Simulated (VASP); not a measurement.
Here is a VASP 6.6.1 calculation.

File INCAR:

```
SYSTEM = La2O3
ALGO = Normal
EDIFF = 1E-6
ENCUT = 600
GGA = PE
GGA_COMPAT = .FALSE.
ISIF = 2
ISMEAR = 0
LASPH = .TRUE.
LCHARG = .FALSE.
LMAXMIX = 6
LREAL = .FALSE.
LWAVE = .FALSE.
NBANDS = 28
NELM = 200
PREC = Accurate
SIGMA = 0.02
```

KPOINTS

```
k-points
0
G
  9 9 6
  0 0 0
```

The input POSCAR:

```
La2O3
1.0
    3.9404587608      0.0000000000      0.0000000000
   -1.9702293804      3.4125373895      0.0000000000
    0.0000000000      0.0000000000      6.1873222609
La O
2 3
Direct
    0.6666666667      0.3333333333      0.7526280179
    0.3333333333      0.6666666667      0.2473719821
    0.6666666667      0.3333333333      0.3546958723
    0.3333333333      0.6666666667      0.6453041277
    0.0000000000      0.0000000000      0.0000000000
```

Potentials or basis: VASP PAW PBE potentials, release 64 (La, O).

Command:

```console
$ cat potpaw_PBE.64/La/POTCAR potpaw_PBE.64/O/POTCAR > POTCAR
$ mpirun -np 1 vasp_std > vasp.out
```

Q: Predict the band gap on the k mesh.

A: 3.88 eV (least direct gap 3.98 eV).

Q: What does it give for the largest force?

A: 0.014 eV/Å.

Q: Estimate the pressure.

A: -0.4 GPa.

Stress tensor (GPa, compression positive):
```
-0.43  0.00  0.00
 0.00 -0.43  0.00
 0.00  0.00 -0.35
```

Caveat: spin-orbit coupling is left out, which moves the levels of the heavy elements. A k mesh can miss the band edges.

The PBE single point behind this (5 atoms in its input) took 6 min of wall time on one MPI rank of AMD EPYC 9755. The host was shared with other jobs, which can slow a run.
